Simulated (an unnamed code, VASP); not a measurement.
# One calculation of SnSe2, two programs

```
Sn Se
1.0
     3.84056    0.00000    0.00000
    -1.92028    3.32602    0.00000
     0.00000    0.00000    6.91611
Sn Se
1 2
Direct
  0.00000 0.00000 0.00000
  0.66667 0.33333 0.76780
  0.33333 0.66667 0.23220
```

Change from the starting cell: strain along c alone, the other axes held, atoms relaxed: +6.0 %.

Alike in both runs: task relaxation of the atoms; functional r2SCAN; k mesh 12 × 12 × 4; occupations gaussian, width 0.02 eV; no spin polarisation.

```csv
,VASP,unnamed code
version,VASP 6.6.1,unnamed code
potentials or method,"VASP PAW PBE potentials, release 64 (Sn_d, Se)","scalar-relativistic, plane waves, PAW"
plane-wave cutoff (eV),520,500
valence electrons in the cell,26,46
```

```tsv
	VASP	unnamed code	unnamed code less VASP
gap on the k mesh at the Fermi level, each at its own relaxed structure (eV)	1.03	1.04	+0.002
```

VASP's potentials were made for PBE, not for r2SCAN. VASP's potentials hold 26 valence electrons a cell and the unnamed code's 46, so a difference there can come from the potentials and not from the codes. The unnamed code's warnings: stress scf threshold loose.

How long it took:

- unnamed code: 166 s of wall time on 1 thread of an Intel Xeon at 2.5 GHz (Skylake/Cascade Lake), started by `dft run input.yaml --threads 1 --pin off --max-ram 2560MiB --backend cpu --events-out ev --progress --plain --runs-dir out`.

Each run was timed once on a host shared with other jobs, which can slow it. The unnamed code's time covers its whole relaxation, of 4 steps. The unnamed code was a development build.
